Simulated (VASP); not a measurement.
# Al6N (P4/mmm) in VASP: a series of runs

The runs below take Al6N through relaxation of cell and atoms, single point, with PBE.

All numbers are computed with VASP 6.6.1; they aren't measurements. Logs are shortened: lines on timing, memory, paths and dates and some standing lists are left out, and cuts for length are marked.

### 1 The cell of the first run

Symmetry: P4/mmm, No. 123, tetragonal system. The conventional cell has a = 5.212 Å, b = 5.212 Å, c = 4.534 Å, α = 90.00°, β = 90.00°, γ = 90.00°. Al (site symmetry m2m) has 5 Al at 1.99 to 2.48 Å within 2.6 Å. Al (site symmetry mmm) has 4 Al at 2.48 Å within 3.3 Å. Within 3.7 Å of N (site symmetry 4/mmm) lie 16 Al at 2.79 to 3.45 Å.

The cell was generated, and may not be a known phase.

### 2 Relaxation of cell and atoms, PBE

INCAR reads:

```
SYSTEM = Al6N
ALGO     = Normal         ! electronic algorithm
EDIFF    = 1E-7           ! SCF threshold, eV
EDIFFG   = -0.08          ! ionic threshold
ENCUT    = 600            ! plane-wave cutoff, eV
GGA      = PE             ! functional
GGA_COMPAT= .False.      
IBRION   = 2              ! ionic algorithm
ISIF     = 3              ! what is computed and relaxed
ISMEAR   = 0              ! smearing method
LASPH    = .True.         ! aspherical terms in the spheres
LCHARG   = .False.        ! write CHGCAR
LREAL    = .False.        ! projectors in reciprocal space
LWAVE    = .False.        ! write WAVECAR
NELM     = 120            ! most SCF steps
NELMIN   = 4            
NSW      = 36             ! ionic steps
PREC     = Accurate       ! precision mode
SIGMA    = 0.2            ! smearing width, eV
```

KPOINTS reads:

```
k-points
0
Gamma
  3 3 4
  0 0 0
```

POSCAR reads:

```
Al6N
1.0
    5.2122690200      0.0000000000      0.0000000000
    0.0000000000      5.2122690200      0.0000000000
    0.0000000000      0.0000000000      4.5335295000
Al N
6 1
Direct
    0.6910165700      0.0000000000      0.5000000000
    0.3089834300      0.0000000000      0.5000000000
    0.0000000000      0.6910165700      0.5000000000
    0.0000000000      0.3089834300      0.5000000000
    0.0000000000      0.5000000000      0.0000000000
    0.5000000000      0.0000000000      0.0000000000
    0.5000000000      0.5000000000      0.5000000000
```

Potentials or basis: VASP PAW PBE potentials, release 64 (Al, N).

On the command line:

```console
$ cat potpaw_PBE.64/Al/POTCAR potpaw_PBE.64/N/POTCAR > POTCAR
$ mpirun -np 1 vasp_std > vasp.out
```

OUTCAR:

```text
SYSTEM = Al6N
   EDIFF = 1E-7
   EDIFFG = -0.08
   ENCUT = 600
   GGA = PE
   IBRION = 2
   ISIF = 3
   ISMEAR = 0
   LASPH = .True.
   LREAL = .False.
   NELM = 120
   NELMIN = 4
   NSW = 36
   PREC = Accurate

 ion  position               nearest neighbor table
   1  0.691  0.000  0.500-   2 1.99   3 2.28   4 2.28   6 2.48   6 2.48   2 3.22
   2  0.309  0.000  0.500-   1 1.99   3 2.28   4 2.28   6 2.48   6 2.48   1 3.22
   3  0.000  0.691  0.500-   4 1.99   2 2.28   1 2.28   5 2.48   5 2.48   4 3.22
   4  0.000  0.309  0.500-   3 1.99   2 2.28   1 2.28   5 2.48   5 2.48   3 3.22
   5  0.000  0.500  0.000-   3 2.48   4 2.48   3 2.48   4 2.48
   6  0.500  0.000  0.000-   1 2.48   2 2.48   1 2.48   2 2.48
   7  0.500  0.500  0.500-

  LATTYP: Found a simple tetragonal cell.
 ALAT       =     5.2122690200
 C/A-ratio  =     0.8697804128

  Lattice vectors:

 A1 = (   5.2122690200,   0.0000000000,   0.0000000000)
 A2 = (   0.0000000000,   5.2122690200,   0.0000000000)
 A3 = (   0.0000000000,   0.0000000000,   4.5335295000)

Analysis of symmetry for initial positions (statically):
=====================================================================
 Subroutine PRICEL returns:
 Original cell was already a primitive cell.

 Routine SETGRP: Setting up the symmetry group for a
 simple tetragonal supercell.

 Subroutine GETGRP returns: Found 16 space group operations
 (whereof 16 operations were pure point group operations)
 out of a pool of 16 trial point group operations.

The static configuration has the point symmetry D_4h.

Analysis of symmetry for dynamics (positions and initial velocities):
=====================================================================
 Subroutine PRICEL returns:
 Original cell was already a primitive cell.

 Routine SETGRP: Setting up the symmetry group for a
 simple tetragonal supercell.

 Subroutine GETGRP returns: Found 16 space group operations
 (whereof 16 operations were pure point group operations)
 out of a pool of 16 trial point group operations.

The dynamic configuration has the point symmetry D_4h.

 Subroutine INISYM returns: Found 16 space group operations
 (whereof 16 operations are pure point group operations),
 and found     1 'primitive' translations

----------------------------------------------------------------------------------------

                                     Primitive cell

  volume of cell :     123.1658

  direct lattice vectors                    reciprocal lattice vectors
     5.212269020  0.000000000  0.000000000     0.191855024  0.000000000  0.000000000
     0.000000000  5.212269020  0.000000000     0.000000000  0.191855024  0.000000000
     0.000000000  0.000000000  4.533529500     0.000000000  0.000000000  0.220578690

  length of vectors
     5.212269020  5.212269020  4.533529500     0.191855024  0.191855024  0.220578690

  position of ions in fractional coordinates (direct lattice)
     0.691016570  0.000000000  0.500000000
     0.308983430  0.000000000  0.500000000
     0.000000000  0.691016570  0.500000000
     0.000000000  0.308983430  0.500000000
     0.000000000  0.500000000  0.000000000
     0.500000000  0.000000000  0.000000000
     0.500000000  0.500000000  0.500000000

  ion indices of the primitive-cell ions
   primitive index   ion index
                 1           1
                 2           2
                 3           3
                 4           4
                 5           5
                 6           6
                 7           7

----------------------------------------------------------------------------------------

 KPOINTS: k-points

Automatic generation of k-mesh.
 Grid dimensions read from file:
 generate k-points for:    3    3    4

 Generating k-lattice:

  Cartesian coordinates                     Fractional coordinates (reciprocal lattice)
     0.063951675  0.000000000  0.000000000     0.333333333  0.000000000  0.000000000
     0.000000000  0.063951675  0.000000000     0.000000000  0.333333333  0.000000000
     0.000000000  0.000000000  0.055144673     0.000000000  0.000000000  0.250000000

  Length of vectors
     0.063951675  0.063951675  0.055144673

  Shift w.r.t. Gamma in fractional coordinates (k-lattice)
     0.000000000  0.000000000  0.000000000

 Subroutine IBZKPT returns following result:
 ===========================================

 Found      9 irreducible k-points:

 Following reciprocal coordinates:
            Coordinates               Weight
  0.000000  0.000000  0.000000      1.000000
  0.333333  0.000000  0.000000      4.000000
  0.333333  0.333333  0.000000      4.000000
  0.000000  0.000000  0.250000      2.000000
  0.333333  0.000000  0.250000      8.000000
  0.333333  0.333333  0.250000      8.000000
  0.000000  0.000000  0.500000      1.000000
  0.333333  0.000000  0.500000      4.000000
  0.333333  0.333333  0.500000      4.000000
[... 19 lines left out ...]
   LREAL  =      F    real-space projection
   EDIFFG = -.8E-01   stopping-criterion for IOM
   NSW    =     36    number of steps for IOM
   IBRION =      2    ionic relax: 0-MD 1-quasi-New 2-CG
   NFREE  =      1    steps in history (QN), initial steepest desc. (CG)
   ISIF   =      3    stress and relaxation
   ISYM   =      2    0-nonsym 1-usesym 2-fastsym
   POTIM  = 0.5000    time-step for ionic-motion
   TEBEG  =    0.0;   TEEND  =   0.0 temperature during run
   PSTRESS=    0.0 pullay stress
   NELECT =      23.0000    total number of electrons
   NUPDOWN=      -1.0000    fix difference up-down
   EMIN   =  10.00;   EMAX   =-10.00  energy-range for DOS
   EFERMI =   0.00;   METHOD = LEGACY
   ISMEAR =     0;   SIGMA  =   0.20  broadening in eV -4-tet -1-fermi 0-gaus
   EFERMI_NEDOS =   21; number of points for ismear=-14 and -15
   IALGO  =     38    algorithm
   IMIX   =      4    mixing-type and parameters
     AMIX     =   0.40;   BMIX     =  1.00
     AMIX_MAG =   1.60;   BMIX_MAG =  1.00
  volume/ion in A,a.u.               =      17.60       118.74
  Fermi-wavevector in a.u.,A,eV,Ry     =   0.935738  1.768288 11.913327  0.875605
  Thomas-Fermi vector in A             =   2.062676
   LORBIT       =      0    0 simple, 1 ext, 2 COOP (PROOUT), +10 PAW based schemes
   GGA     = PE    functional components
   LHFCALC =     F    Hartree Fock is set to
   AEXX    =    0.0000 exact exchange contribution
   IVDW    =     0    specifies the selected vdW correction
   LEPSILON=     F    determine dielectric tensor
   LRPA    =     F    only Hartree local field effects (RPA)
 conjugate gradient relaxation of ions
 non-spin polarized calculation
 Gauss-broadening in eV      SIGMA  =   0.20
  energy-cutoff  :      600.00
  volume of cell :      123.17
 maximum number of plane-waves:      4146
 NGX is ok and might be reduce to    42

--------------------------------------- Ionic step        1  -------------------------------------------

 number of electron      23.0000002 magnetization

 Free energy of the ion-electron system (eV)
  ---------------------------------------------------
  ext. energy  EPLUGINS =         0.00000000
  ---------------------------------------------------
  free energy    TOTEN  =       -17.96547988 eV

  energy without entropy =      -17.86922799  energy(sigma->0) =      -17.91735394

------------------------ aborting loop because EDIFF is reached ----------------------------------------

  FORCE on cell =-STRESS in cart. coord.  units (eV):
  Direction    XX          YY          ZZ          XY          YZ          ZX
  --------------------------------------------------------------------------------------
  -------------------------------------------------------------------------------------
  Total       24.8173564     24.8173564      9.8159449      0.0000000      0.0000000      0.0000000
  in kB      322.8315772    322.8315772    127.6887402      0.0000000      0.0000000      0.0000000
  external PRESSURE =     257.7839648 kB  Pullay stress =       0.0000000 kB
[... 67 lines left out ...]
  energy  without entropy=      -20.2228047825  energy(sigma->0) =      -20.28641642

--------------------------------------- Ionic step        3  -------------------------------------------

 number of electron      23.0000000 magnetization

 E-fermi :   3.7649     XC(G=0):  -8.6751

 val. band max:        3.5886444556   @ k =   0.3333   0.3333   0.5000
 cond. band min:       3.8049126829   @ k =   0.3333   0.0000   0.0000
 fundamental gap:      0.2162682272
 Fermi energy:         3.7649189971

 k-point     1 :       0.0000    0.0000    0.0000
  band No.  band energies     occupation
      1      -8.1581      2.00000
      2      -5.0232      2.00000
      3      -2.4249      2.00000
      4      -0.5871      2.00000
      5      -0.5871      2.00000
      6      -0.2902      2.00000
      7       0.9802      2.00000
      8       2.8249      2.00000
      9       2.8249      2.00000
     10       3.0154      2.00000
     11       3.1498      1.99999
     12       3.8148      0.72419
     13       3.8741      0.44009
     14       4.9519      0.00000
     15       6.0615      0.00000
[... 385 lines left out ...]
  energy  without entropy=      -21.7008869231  energy(sigma->0) =      -21.75190759

--------------------------------------- Ionic step        9  -------------------------------------------

 number of electron      22.9999998 magnetization

 Free energy of the ion-electron system (eV)
  ---------------------------------------------------
  ext. energy  EPLUGINS =         0.00000000
  ---------------------------------------------------
  free energy    TOTEN  =       -21.80647091 eV

  energy without entropy =      -21.70401403  energy(sigma->0) =      -21.75524247

 E-fermi :   3.1301     XC(G=0):  -8.3587

 val. band max:        3.0585124702   @ k =   0.3333   0.0000   0.2500
 cond. band min:       3.2182551308   @ k =   0.3333   0.0000   0.0000
 fundamental gap:      0.1597426605
 Fermi energy:         3.1300792416

 k-point     1 :       0.0000    0.0000    0.0000
  band No.  band energies     occupation
      1      -8.5681      2.00000
      2      -5.3577      2.00000
      3      -3.5208      2.00000
      4      -1.0680      2.00000
      5      -1.0680      2.00000
      6      -0.4509      2.00000
      7       0.7703      2.00000
      8       2.1147      2.00000
      9       2.1147      2.00000
     10       2.2639      2.00000
     11       2.7367      1.99459
     12       3.2565      0.37122
     13       3.2694      0.32447
     14       4.2855      0.00000
     15       5.1614      0.00000
[... 176 lines left out ...]
  FREE ENERGIE OF THE ION-ELECTRON SYSTEM (eV)
  ---------------------------------------------------
  free  energy   TOTEN  =       -21.8064709097 eV

  energy  without entropy=      -21.7040140302  energy(sigma->0) =      -21.75524247

 reached required accuracy - stopping structural energy minimisation
```

It took 6.1 min on 1 thread of Intel Xeon 8481C, shared host; peak memory 0.25 GiB.

Results:

- Free energy: -21.8065 eV
- Relaxed volume: 23.99 Å³/atom
- Relaxed cell: a = 6.044 Å, b = 6.044 Å, c = 4.597 Å, α = 90.00°, β = 90.00°, γ = 90.00°
- Space group after relaxing (to 0.1 Å): P4/mmm (No. 123)
- Energy gained by relaxing: 548.7 meV/atom
- Ionic steps: 9
- Pressure after relaxing: 0.1 GPa
- Largest force after relaxing: 0.028 eV/Å
- Band gap on the k mesh: zero (an odd number of electrons rules out a gap without spin polarisation)

Forces in eV/Å, atoms in the order of the input:
```
Al   0.028  0.000  0.000
Al  -0.028  0.000  0.000
Al   0.000  0.028  0.000
Al   0.000 -0.028  0.000
Al   0.000  0.000  0.000
Al   0.000  0.000  0.000
N    0.000  0.000  0.000
```

The path:
```csv
step,energy change (eV),largest force (eV/Å),pressure (GPa),volume (Å³)
1,0.0000,4.4668,25.78,123.17
2,-2.3845,3.8848,-0.15,180.33
3,-3.0110,2.8632,5.41,153.97
4,-3.7043,0.6377,-2.41,180.19
5,-3.8142,0.0628,-0.87,171.96
6,-3.8141,0.1004,-0.79,171.59
7,-3.8355,0.0519,-0.10,168.68
8,-3.8374,0.1088,0.20,167.61
9,-3.8410,0.0283,0.14,167.91
```

Final structure:
```cif
data_structure
_symmetry_space_group_name_H-M 'P 1'
_symmetry_Int_Tables_number 1
_cell_length_a 6.0438
_cell_length_b 6.0438
_cell_length_c 4.5968
_cell_angle_alpha 90.000
_cell_angle_beta 90.000
_cell_angle_gamma 90.000
_cell_volume 167.91
loop_
_atom_site_label
_atom_site_type_symbol
_atom_site_fract_x
_atom_site_fract_y
_atom_site_fract_z
_atom_site_occupancy
Al1 Al 0.70588 0.00000 0.50000 1
Al2 Al 0.29412 0.00000 0.50000 1
Al3 Al 0.00000 0.70588 0.50000 1
Al4 Al 0.00000 0.29412 0.50000 1
Al5 Al 0.00000 0.50000 0.00000 1
Al6 Al 0.50000 0.00000 0.00000 1
N1 N 0.50000 0.50000 0.50000 1
```

Caveat: the k points lie up to 0.35 Å⁻¹ apart in the final cell, too coarse for converged energies and pressures of a metal; the volume moved by over 15 % at a fixed basis, so the end points are rough.

### 3 Single point, PBE

This run uses another cell than the first one, of 20.76 Å³/atom.

INCAR reads:

```
PREC     = Accurate       # precision mode
ENCUT    = 600            # plane-wave cutoff, eV
EDIFF    = 1E-6           # SCF threshold, eV
ISMEAR   = 0              # smearing method
SIGMA    = 0.2            # smearing width, eV
LREAL    = F              # projectors in reciprocal space
LASPH    = T              # aspherical terms in the spheres
NELM     = 120            # most SCF steps
ALGO     = Normal         # electronic algorithm
ISIF     = 2              # what is computed and relaxed
LWAVE    = F              # write WAVECAR
LCHARG   = F              # write CHGCAR
GGA      = PE             # functional
NBANDS   = 20             # bands
GGA_COMPAT= F
```

KPOINTS reads:

```
regular mesh
0
Gamma
  3 3 4
```

POSCAR reads:

```
Al6N
1.0
    6.4713500804      0.0000000000      0.0000000000
    0.0000000000      6.4713500804      0.0000000000
    0.0000000000      0.0000000000      3.4697564285
Al N
6 1
Direct
    0.1921570354      0.5000000000      0.0000000000
    0.8078429646      0.5000000000      0.0000000000
    0.5000000000      0.1921570354      0.0000000000
    0.5000000000      0.8078429646      0.0000000000
    0.0000000000      0.0000000000      0.0000000000
    0.5000000000      0.5000000000      0.5000000000
    0.0000000000      0.0000000000      0.5000000000
```

Potentials or basis: VASP PAW PBE potentials, release 64 (Al, N).

On the command line:

```console
$ cat potpaw_PBE.64/Al/POTCAR potpaw_PBE.64/N/POTCAR > POTCAR
$ mpirun -np 1 vasp_std > vasp.out
```

It took 38 s on 1 thread of AMD EPYC (Zen 3), shared host; peak memory 0.23 GiB.

Results (log left out):

* Free energy: -28.0128 eV
* Pressure: 0.0 GPa
* Largest force: 0.032 eV/Å
* Band gap on the k mesh: zero (an odd number of electrons rules out a gap without spin polarisation)

Forces on the atoms (eV/Å):
```
Al   0.032  0.000  0.000
Al  -0.032  0.000  0.000
Al   0.000  0.032  0.000
Al   0.000 -0.032  0.000
Al   0.000  0.000  0.000
Al   0.000  0.000  0.000
N    0.000  0.000  0.000
```

Stress tensor (GPa, compression positive):
```
 0.31  0.00  0.00
 0.00  0.31  0.00
 0.00  0.00 -0.50
```

Levels at points of the mesh, in eV from the Fermi level:
```
           k point  band 8  band 9  band 10  band 11  band 12  band 13  band 14  band 15
(0.00, 0.00, 0.00)   -2.50   -2.50    -0.93     1.21     1.49     1.86     1.86     3.50
(0.00, 0.00, 0.50)   -2.53   -2.11    -2.11    -1.04    -1.04    -0.82     0.69     0.70
```

Caveat: the k points lie up to 0.45 Å⁻¹ apart, too coarse for converged energies and pressures of a metal.

### 4 Single point, PBE

This run uses another cell than the first one, of 14.46 Å³/atom.

INCAR reads:

```
PREC = Accurate
ENCUT = 600
EDIFF = 1E-6
ISMEAR = 0
SIGMA = 0.2
LREAL = F
LASPH = T
NELM = 120
ALGO = Normal
ISIF = 2
LWAVE = F
LCHARG = F
GGA = PE
NBANDS = 20
GGA_COMPAT = F
```

KPOINTS reads:

```
Automatic mesh
0
Gamma
  6 6 2
```

POSCAR reads:

```
Al6N
1.0
    2.8198917989      0.0000000000      0.0000000000
    0.0000000000      2.8198917989      0.0000000000
    0.0000000000      0.0000000000     12.7314512039
Al N
6 1
Direct
    0.5000000000      0.5000000000      0.8202880517
    0.5000000000      0.5000000000      0.1797119483
    0.0000000000      0.0000000000      0.0000000000
    0.0000000000      0.0000000000      0.6610126640
    0.5000000000      0.5000000000      0.5000000000
    0.0000000000      0.0000000000      0.3389873360
    0.5000000000      0.5000000000      0.0000000000
```

On the command line:

```console
$ cat potpaw_PBE.64/Al/POTCAR potpaw_PBE.64/N/POTCAR > POTCAR
$ mpirun -np 1 vasp_std > vasp.out
```

Run time: 49 s. Hardware: 1 thread of Intel Xeon 8481C, shared host; peak memory 0.24 GiB.

Results (log left out):

* Free energy: -31.8009 eV
* Pressure: -0.1 GPa
* Largest force: 0.008 eV/Å
* Band gap on the k mesh: zero (an odd number of electrons rules out a gap without spin polarisation)

Forces in eV/Å, atoms in the order of the input:
```
Al   0.000  0.000  0.005
Al   0.000  0.000 -0.005
Al   0.000  0.000  0.000
Al   0.000  0.000  0.008
Al   0.000  0.000  0.000
Al   0.000  0.000 -0.008
N    0.000  0.000  0.000
```

Stress tensor (GPa, compression positive):
```
-0.20  0.00  0.00
 0.00 -0.20  0.00
 0.00  0.00  0.23
```

Levels at points of the mesh, in eV from the Fermi level:
```csv
k point,band 10,band 11,band 12,band 13,band 14,band 15
"(0.00, 0.00, 0.00)",0.09,0.75,4.19,5.02,5.49,5.92
"(0.50, 0.00, 0.00)",-3.15,-3.05,-1.24,0.14,0.39,0.52
"(0.50, 0.50, 0.00)",-1.20,-0.76,-0.48,-0.41,-0.41,-0.32
"(0.00, 0.00, 0.50)",-2.01,2.74,2.85,5.07,5.66,6.15
"(0.50, 0.00, 0.50)",-3.15,-2.25,-2.08,-1.26,1.71,2.00
"(0.50, 0.50, 0.50)",-1.21,-1.14,-0.88,-0.88,-0.47,0.27
```

Caveat: the k points lie up to 0.37 Å⁻¹ apart, too coarse for converged energies and pressures of a metal.

### 5 Summary

```tsv
task	cell	k mesh	gap on the mesh (eV)	pressure (GPa)	largest force (eV/Å)
relaxation of cell and atoms	relaxed from a = 5.212, b = 5.212, c = 4.534 Å, 7 atoms, atomic positions A	3 × 3 × 4	none	0.1	0.03
single point	a = 6.471, b = 6.471, c = 3.470 Å, 7 atoms, atomic positions B	3 × 3 × 4	none	0.0	0.03
single point	a = 2.820, b = 2.820, c = 12.731 Å, 7 atoms, atomic positions C	6 × 6 × 2	none	-0.1	0.01
```

Alike in all rows: level PBE; potentials or basis VASP PAW PBE potentials, release 64 (Al, N); no spin polarisation; cutoff (eV) 600; smearing gaussian 0.2 eV.

Caveats: all runs use coarse meshes; the volume moved by over 15 % at a fixed basis, so the end points are rough (at least some runs).

Total energies depend on the potentials used, so only differences within one code and one set of settings carry meaning.

The gap in the log of VASP goes by the Fermi energy; the results here count the filled bands.